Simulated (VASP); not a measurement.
# Rh (Fm-3m) in VASP: notebook

Runs on Rh. Level: PBEsol. Tasks: single point.

Program: VASP 6.6.1. These are calculated values, not measurements. Logs are shortened: lines on timing, memory, paths and dates and some standing lists are left out, and cuts for length are marked.

## Step 1: The cell of the first run

Symmetry: Fm-3m, No. 225, cubic system. The conventional cell has a = 3.831 Å, b = 3.831 Å, c = 3.831 Å, α = 90.00°, β = 90.00°, γ = 90.00°. Within 3.6 Å of Rh (site symmetry m-3m) lie 12 Rh at 2.71 Å.

## Step 2: Single point, PBEsol (14.06 Å³/atom)

INCAR reads:

```
ALGO = Normal
EDIFF = 1E-6
ENCUT = 500
GGA = PS
GGA_COMPAT = F
ISIF = 2
ISMEAR = -1
LASPH = T
LCHARG = F
LREAL = F
LWAVE = F
NBANDS = 14
NELM = 120
PREC = Accurate
SIGMA = 0.1
```

KPOINTS reads:

```
k-points
0
Gamma
  23 23 23
```

POSCAR reads:

```
Rh
1.0
    0.0000000000      1.9157231115      1.9157231115
    1.9157231115      0.0000000000      1.9157231115
    1.9157231115      1.9157231115      0.0000000000
Rh
1
Direct
    0.0000000000      0.0000000000      0.0000000000
```

Potentials or basis: VASP PAW PBE potentials, release 64 (Rh_pv).

Command:

```bash
cat potpaw_PBE.64/Rh_pv/POTCAR > POTCAR
mpirun -np 1 vasp_std > vasp.out
```

OUTCAR:

```text
EDIFF = 1E-6
   ENCUT = 500
   GGA = PS
   ISIF = 2
   ISMEAR = -1
   LASPH = T
   LREAL = F
   NELM = 120
   PREC = Accurate

 ion  position               nearest neighbor table
   1  0.000  0.000  0.000-

  LATTYP: Found a face centered cubic cell.
 ALAT       =     3.8314462230

  Lattice vectors:

 A1 = (   0.0000000000,   1.9157231115,   1.9157231115)
 A2 = (   1.9157231115,   0.0000000000,   1.9157231115)
 A3 = (   1.9157231115,   1.9157231115,   0.0000000000)

Analysis of symmetry for initial positions (statically):
=====================================================================
 Subroutine PRICEL returns:
 Original cell was already a primitive cell.

 Routine SETGRP: Setting up the symmetry group for a
 face centered cubic supercell.

 Subroutine GETGRP returns: Found 48 space group operations
 (whereof 48 operations were pure point group operations)
 out of a pool of 48 trial point group operations.

The static configuration has the point symmetry O_h .

Analysis of symmetry for dynamics (positions and initial velocities):
=====================================================================
 Subroutine PRICEL returns:
 Original cell was already a primitive cell.

 Routine SETGRP: Setting up the symmetry group for a
 face centered cubic supercell.

 Subroutine GETGRP returns: Found 48 space group operations
 (whereof 48 operations were pure point group operations)
 out of a pool of 48 trial point group operations.

The dynamic configuration has the point symmetry O_h .

 Subroutine INISYM returns: Found 48 space group operations
 (whereof 48 operations are pure point group operations),
 and found     1 'primitive' translations

----------------------------------------------------------------------------------------

                                     Primitive cell

  volume of cell :      14.0614

  direct lattice vectors                    reciprocal lattice vectors
     0.000000000  1.915723111  1.915723111    -0.260998052  0.260998052  0.260998052
     1.915723111  0.000000000  1.915723111     0.260998052 -0.260998052  0.260998052
     1.915723111  1.915723111  0.000000000     0.260998052  0.260998052 -0.260998052

  length of vectors
     2.709241606  2.709241606  2.709241606     0.452061886  0.452061886  0.452061886

  position of ions in fractional coordinates (direct lattice)
     0.000000000  0.000000000  0.000000000

  ion indices of the primitive-cell ions
   primitive index   ion index
                 1           1

----------------------------------------------------------------------------------------

 KPOINTS: k-points

Automatic generation of k-mesh.
 Grid dimensions read from file:
 generate k-points for:   23   23   23

 Generating k-lattice:

  Cartesian coordinates                     Fractional coordinates (reciprocal lattice)
    -0.011347741  0.011347741  0.011347741     0.043478261  0.000000000  0.000000000
     0.011347741 -0.011347741  0.011347741     0.000000000  0.043478261  0.000000000
     0.011347741  0.011347741 -0.011347741     0.000000000  0.000000000  0.043478261

  Length of vectors
     0.019654865  0.019654865  0.019654865

  Shift w.r.t. Gamma in fractional coordinates (k-lattice)
     0.000000000  0.000000000  0.000000000

 Subroutine IBZKPT returns following result:
 ===========================================

 Found    364 irreducible k-points:

 Following reciprocal coordinates:
            Coordinates               Weight
  0.000000  0.000000  0.000000      1.000000
  0.043478  0.000000  0.000000      8.000000
  0.086957  0.000000  0.000000      8.000000
  0.130435  0.000000  0.000000      8.000000
  0.173913  0.000000  0.000000      8.000000
  0.217391  0.000000  0.000000      8.000000
[... 16 lines left out ...]
  0.478261  0.043478  0.000000     24.000000
 -0.478261  0.043478  0.000000     24.000000
 [... further k-points ...]
   k-points           NKPTS =    364   k-points in BZ     NKDIM =    364   number of bands    NBANDS=     14
   number of dos      NEDOS =    301   number of ions     NIONS =      1
   total plane-waves  NPLWV =   8000
   dimension x,y,z NGX =    20 NGY =   20 NGZ =   20
   dimension x,y,z NGXF=    40 NGYF=   40 NGZF=   40
   ions per type =               1
   NGX,Y,Z   is equivalent  to a cutoff of  12.27, 12.27, 12.27 a.u.
   NGXF,Y,Z  is equivalent  to a cutoff of  24.55, 24.55, 24.55 a.u.
 SYSTEM =  unknown system
   PREC   = accura    normal or accurate (medium, high low for compatibility)
   ISTART =      0    job   : 0-new  1-cont  2-samecut
   ICHARG =      2    charge: 1-file 2-atom 10-const
   ISPIN  =      1    spin polarized calculation?
   LNONCOLLINEAR =      F non collinear calculations
   LSORBIT =      F    spin-orbit coupling
   LASPH  =      T    aspherical Exc in radial PAW
   ENCUT  =  500.0 eV  36.75 Ry    6.06 a.u.   4.94  4.94  4.94*2*pi/ulx,y,z
   NELM   =    120;   NELMIN=  2; NELMDL= -5     # of ELM steps
   EDIFF  = 0.1E-05   stopping-criterion for ELM
   LREAL  =      F    real-space projection
   EDIFFG = 0.1E-04   stopping-criterion for IOM
   NSW    =      0    number of steps for IOM
   IBRION =     -1    ionic relax: 0-MD 1-quasi-New 2-CG
   NFREE  =      0    steps in history (QN), initial steepest desc. (CG)
   ISIF   =      2    stress and relaxation
   ISYM   =      2    0-nonsym 1-usesym 2-fastsym
   POTIM  = 0.5000    time-step for ionic-motion
   TEBEG  =    0.0;   TEEND  =   0.0 temperature during run
   PSTRESS=    0.0 pullay stress
   NELECT =      15.0000    total number of electrons
   NUPDOWN=      -1.0000    fix difference up-down
   EMIN   =  10.00;   EMAX   =-10.00  energy-range for DOS
   EFERMI =   0.00;   METHOD = LEGACY
   ISMEAR =    -1;   SIGMA  =   0.10  broadening in eV -4-tet -1-fermi 0-gaus
   EFERMI_NEDOS =   21; number of points for ismear=-14 and -15
   IALGO  =     38    algorithm
   IMIX   =      4    mixing-type and parameters
     AMIX     =   0.40;   BMIX     =  1.00
     AMIX_MAG =   1.60;   BMIX_MAG =  1.00
  volume/ion in A,a.u.               =      14.06        94.89
  Fermi-wavevector in a.u.,A,eV,Ry     =   1.672743  3.161026 38.070035  2.798069
  Thomas-Fermi vector in A             =   2.757836
   LORBIT       =      0    0 simple, 1 ext, 2 COOP (PROOUT), +10 PAW based schemes
   GGA     = PS    functional components
   LHFCALC =     F    Hartree Fock is set to
   AEXX    =    0.0000 exact exchange contribution
   IVDW    =     0    specifies the selected vdW correction
   LEPSILON=     F    determine dielectric tensor
   LRPA    =     F    only Hartree local field effects (RPA)
 non-spin polarized calculation
  energy-cutoff  :      500.00
  volume of cell :       14.06
 maximum number of plane-waves:       368
   NGX =  9   NGY =  9   NGZ =  9

 number of electron      15.0000003 magnetization

 Free energy of the ion-electron system (eV)
  ---------------------------------------------------
  ext. energy  EPLUGINS =         0.00000000
  ---------------------------------------------------
  free energy    TOTEN  =        -8.14046152 eV

  energy without entropy =       -8.09432728  energy(sigma->0) =       -8.11739440

 E-fermi :  11.3386     XC(G=0): -14.0736

 val. band max:       11.3378207922   @ k =   0.3913   0.2174   0.0435
 cond. band min:      11.3507027169   @ k =   0.3043   0.3043   0.0000
 fundamental gap:      0.0128819247
 Fermi energy:        11.3385560164

 k-point     1 :       0.0000    0.0000    0.0000
  band No.  band energies     occupation
      1     -34.9480      2.00000
      2     -34.9480      2.00000
      3     -34.9480      2.00000
      4       3.4584      2.00000
      5       8.3580      2.00000
      6       8.3580      2.00000
      7       8.3580      2.00000
      8      10.3964      1.99984
      9      10.3964      1.99984
     10      27.2947      0.00000
     11      31.7816      0.00000
     12      32.6166      0.00000
     13      32.6166      0.00000
     14      32.6166      0.00000

 k-point     2 :       0.0435    0.0000    0.0000
  band No.  band energies     occupation
      1     -34.9610      2.00000
      2     -34.9498      2.00000
      3     -34.9498      2.00000
      4       3.5335      2.00000
      5       8.3245      2.00000
      6       8.3875      2.00000
      7       8.3875      2.00000
      8      10.3797      1.99986
      9      10.3797      1.99986
     10      27.4026      0.00000
     11      31.7791      0.00000
     12      32.1695      0.00000
     13      32.7244      0.00000
     14      32.7244      0.00000

 k-point     3 :       0.0870    0.0000    0.0000
  band No.  band energies     occupation
      1     -34.9992      2.00000
      2     -34.9549      2.00000
      3     -34.9549      2.00000
      4       3.7534      2.00000
      5       8.2337      2.00000
      6       8.4692      2.00000
      7       8.4692      2.00000
      8      10.3379      1.99991
      9      10.3379      1.99991
     10      27.7042      0.00000
     11      31.1329      0.00000
     12      31.7865      0.00000
     13      33.0411      0.00000
     14      33.0411      0.00000
[... 324 lines left out ...]
 k-point    23 :       0.4783    0.0435    0.0000
  band No.  band energies     occupation
      1     -35.6165      2.00000
      2     -35.0484      2.00000
      3     -35.0457      2.00000
      4       5.4339      2.00000
      5       8.2501      2.00000
      6       8.3588      2.00000
      7      11.0333      1.90977
      8      11.9011      0.00718
      9      12.6436      0.00000
     10      19.9585      0.00000
     11      26.9379      0.00000
     12      31.7823      0.00000
     13      32.2189      0.00000
     14      32.3493      0.00000

 k-point    24 :      -0.4783    0.0435    0.0000
  band No.  band energies     occupation
      1     -35.6245      2.00000
      2     -35.0519      2.00000
      3     -35.0446      2.00000
      4       5.4231      2.00000
      5       8.2430      2.00000
      6       8.3385      2.00000
      7      11.1675      1.69375
      8      11.8799      0.00888
      9      12.8180      0.00000
     10      19.7038      0.00000
     11      26.8821      0.00000
     12      31.7809      0.00000
     13      32.0661      0.00000
     14      32.2988      0.00000

 [... further k-points ...]
[... 5 lines left out ...]
  --------------------------------------------------------------------------------------
  -------------------------------------------------------------------------------------
  Total       -0.9149668     -0.9149668     -0.9149668      0.0000000      0.0000000      0.0000000
  in kB     -104.2527971   -104.2527971   -104.2527971      0.0000000      0.0000000      0.0000000
  external PRESSURE =    -104.2527971 kB  Pullay stress =       0.0000000 kB

 VOLUME and BASIS-vectors are now :
 -----------------------------------------------------------------------------
  energy-cutoff  :      500.00
  volume of cell :       14.06
      direct lattice vectors                 reciprocal lattice vectors
     0.000000000  1.915723111  1.915723111    -0.260998052  0.260998052  0.260998052
     1.915723111  0.000000000  1.915723111     0.260998052 -0.260998052  0.260998052
     1.915723111  1.915723111  0.000000000     0.260998052  0.260998052 -0.260998052

 POSITION                                       TOTAL-FORCE (eV/Angst)
 -----------------------------------------------------------------------------------
      0.00000      0.00000      0.00000         0.000000      0.000000     -0.000000
 -----------------------------------------------------------------------------------
    total drift:                                0.000000      0.000000      0.000000

  FREE ENERGIE OF THE ION-ELECTRON SYSTEM (eV)
  ---------------------------------------------------
  free  energy   TOTEN  =        -8.1404615199 eV

  energy  without entropy=       -8.0943272847  energy(sigma->0) =       -8.11739440
```

Run time: 44 s. Hardware: 1 thread of Intel Xeon 8481C, shared host; peak memory 0.17 GiB.

Results:

- Free energy: -8.1405 eV
- Pressure: -10.4 GPa
- Band gap on the k mesh: zero (an odd number of electrons rules out a gap without spin polarisation)

Caveat: the cell stands under tension; the PAW data sets were made with another functional, which shifts forces and pressure a little.

[end of part 1 of 2]
